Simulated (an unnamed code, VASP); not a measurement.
# La3O: VASP beside the unnamed code

```
La O
1.0
     5.51632    0.00000    0.00000
     0.00000    5.51632    0.00000
     0.00000    0.00000    5.51632
La O
6 2
Cartesian
  1.3791 0.0000 2.7582
  4.1372 0.0000 2.7582
  0.0000 2.7582 1.3791
  0.0000 2.7582 4.1372
  2.7582 4.1372 0.0000
  2.7582 1.3791 0.0000
  0.0000 0.0000 0.0000
  2.7582 2.7582 2.7582
```

Change from the starting cell: species swapped into the GeMo3 type (Pm-3n, No. 223).

Alike in both runs: task relaxation of cell and atoms; functional PBE; k mesh 4 × 4 × 4; occupations gaussian, width 0.1 eV; no spin polarisation.

```csv
,VASP,unnamed code
version,VASP 6.6.1,unnamed code
potentials or method,"VASP PAW PBE potentials, release 64 (La, O), cutoff 600 eV","scalar-relativistic, plane waves, PAW"
valence electrons in the cell,78,78
```

The unnamed code gave:

- gap on the k mesh at the Fermi level, each at its own relaxed structure (eV): none
- relaxed volume (Å³/atom): 26.27
- relaxed cell length with the largest relative difference (Å): 5.946

Question: Estimate VASP's values.

Answer: gap on the k mesh at the Fermi level, each at its own relaxed structure (eV): none; relaxed volume (Å³/atom): 26.33; relaxed cell length with the largest relative difference (Å): 5.950.

A gap of «none» marks a metal or a gap that the smearing closes.

Neither program's run includes spin-orbit coupling. Noted on VASP's run: the volume moved by over 15 %.

Run times:

- unnamed code: 37 s of wall time on 1 thread of an Intel Xeon 6975P-C (Granite Rapids), started by `dft run input.yaml --threads 1 --pin off --max-ram 2560MiB --backend cpu --events-out ev --progress --plain --runs-dir out`.

Each run was timed once on a host shared with other jobs, which can slow it. The unnamed code's time covers its whole relaxation, of 7 steps. The unnamed code was a development build.
